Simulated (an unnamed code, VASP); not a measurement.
# Pt: VASP beside the unnamed code

INCAR

```
SYSTEM = Pt
  PREC = Accurate
  ENCUT = 520
  EDIFF = 1E-6
  ISMEAR = 0
  SIGMA = 0.15
  LREAL = .FALSE.
  LASPH = .TRUE.
  NELM = 60
  ALGO = Fast
  ISIF = 2
  LWAVE = .FALSE.
  LCHARG = .FALSE.
  GGA = PE
  NBANDS = 17
```

File KPOINTS:

```
Automatic mesh
0
G
  18 18 10
  0 0 0
```

The input POSCAR:

```
Pt
1.0
    2.4826856532      0.0000000000      0.0000000000
   -1.2413428267      2.7473101912      0.0000000000
    0.0000000000      0.0000000000      4.7813829983
Pt
2
Direct
    0.6666666667      0.3333333333      0.7500000000
    0.3333333333      0.6666666667      0.2500000000
```

Input for the unnamed code:

```yaml
crystal:
  lattice:
    - [2.4826856532, 0.0, 0.0]
    - [-1.2413428267, 2.7473101912, 0.0]
    - [0.0, 0.0, 4.7813829983]
  atoms:
    - { symbol: Pt, position: [0.6666666667, 0.3333333333, 0.75] }
    - { symbol: Pt, position: [0.3333333333, 0.6666666667, 0.25] }
basis:
  ecutwfc: 420
kpoints:
  mp_grid: { grid: [18, 18, 10] }
hamiltonian:
  xc: pbe
scf:
  occupations: { method: gaussian, width: 0.15 }
output:
  forces: true
  stress: true
  eigenvalues: true
  write_density: true
  write_potential: true
  elf: true
  volumetric_format: npy
```

Change from the starting cell: normal strain along x -0.1000, normal strain along y +0.1500.

Alike in both runs: task single point; functional PBE; k mesh 18 × 18 × 10; occupations gaussian, width 0.15 eV; no spin polarisation.

|  | VASP | unnamed code |
| --- | --- | --- |
| version | VASP 6.6.1 | unnamed code |
| potentials or method | VASP PAW PBE potentials, release 64 (Pt) | scalar-relativistic, plane waves, PAW |
| plane-wave cutoff (eV) | 520 | 420 |
| valence electrons in the cell | 20 | 36 |

The unnamed code gave:

- gap on the k mesh at the Fermi level (eV): none
- pressure (GPa): 5.5
- traceless stress, the component that is largest in VASP (GPa): 37.35
- rms of the force components (eV/Å): 0.046

**Question.** Estimate VASP's values.

**Answer.** gap on the k mesh at the Fermi level (eV): none; pressure (GPa): 5.0; traceless stress, the component that is largest in VASP (GPa): 37.02; rms of the force components (eV/Å): 0.046.

Atom by atom the forces differ by 0.000 eV/Å (rms over components). A gap of «none» marks a metal or a gap that the smearing closes. VASP's potentials hold 20 valence electrons a cell and the unnamed code's 36, so a difference there can come from the potentials and not from the codes.

Spin-orbit coupling is off throughout.

Time and hardware:

|  | VASP | unnamed code |
| --- | --- | --- |
| wall time | not given | 10 s |
| run on | 1 core | 1 thread |
| processor | Intel Xeon 8259CL | Intel Xeon 6975P-C (Granite Rapids) |
| launch command | `mpirun -np 1 vasp_std > vasp.out` | `dft run input.yaml --threads 1 --pin off --max-ram 2048MiB --backend cpu --events-out ev --progress --plain --runs-dir out` |

Each time is that of a single run on a host shared with other jobs, which can slow it. A time includes anything else that the run computed. The unnamed code was a development build.
